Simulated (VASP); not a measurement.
Write the native input for VASP 6.6.1 that does the following.

```
Task                   : single point
Functional             : PBE
Potentials or basis    : VASP PAW PBE potentials, release 64 (Cm, Te)
Cutoff                 : 520 eV
k mesh                 : 10 × 10 × 10
Occupations            : gaussian, width 0.05 eV
Spin                   : collinear spin
Starting moments       : [7.76, 0.0] μB
Dipole correction      : no
Further INCAR settings : ALGO = Fast; EDIFF = 1e-06; NBANDS = 23
```

The structure of CmTe lies in POSCAR:

```
CmTe
1.0
    3.8605487117      0.0000000000      0.0000000000
    0.0000000000      3.8605487117      0.0000000000
    0.0000000000      0.0000000000      3.8605487117
Cm Te
1 1
Direct
    0.0000000000      0.0000000000      0.0000000000
    0.5000000000      0.5000000000      0.5000000000
```

The input as run:

INCAR

```
SYSTEM = CmTe
  ALGO = Fast
  EDIFF = 1E-6
  ENCUT = 520
  GGA = PE
  ISIF = 2
  ISMEAR = 0
  ISPIN = 2
  LASPH = .True.
  LCHARG = .True.
  LELF = .True.
  LMAXMIX = 6
  LORBIT = 11
  LREAL = .False.
  LVHAR = .True.
  LWAVE = .False.
  MAGMOM = 7.76 0
  NBANDS = 23
  NELM = 150
  PREC = Accurate
  SIGMA = 0.05
```

KPOINTS

```
k-points
0
Gamma
  10 10 10
  0 0 0
```

Potentials or basis: VASP PAW PBE potentials, release 64 (Cm, Te).

Launch:

```bash
$ cat potpaw_PBE.64/Cm/POTCAR potpaw_PBE.64/Te/POTCAR > POTCAR
$ mpirun -np 1 vasp_std > vasp.out
```

Results of the run:

| Property | Result |
| --- | --- |
| Pressure | -1.4 GPa |
| Net moment | 7.70 μB per cell |
| Site moments | Cm +7.05; Te -0.04 μB |
| Valence electrons inside the program's atomic spheres | Cm 16.11; Te 3.44 |

Caveat: the magnetic or orbital state may not be the lowest.

Wall time 3.4 min on 1 thread of AMD EPYC 9R45 (Zen 5), with other jobs on the host, peak memory 0.27 GiB.
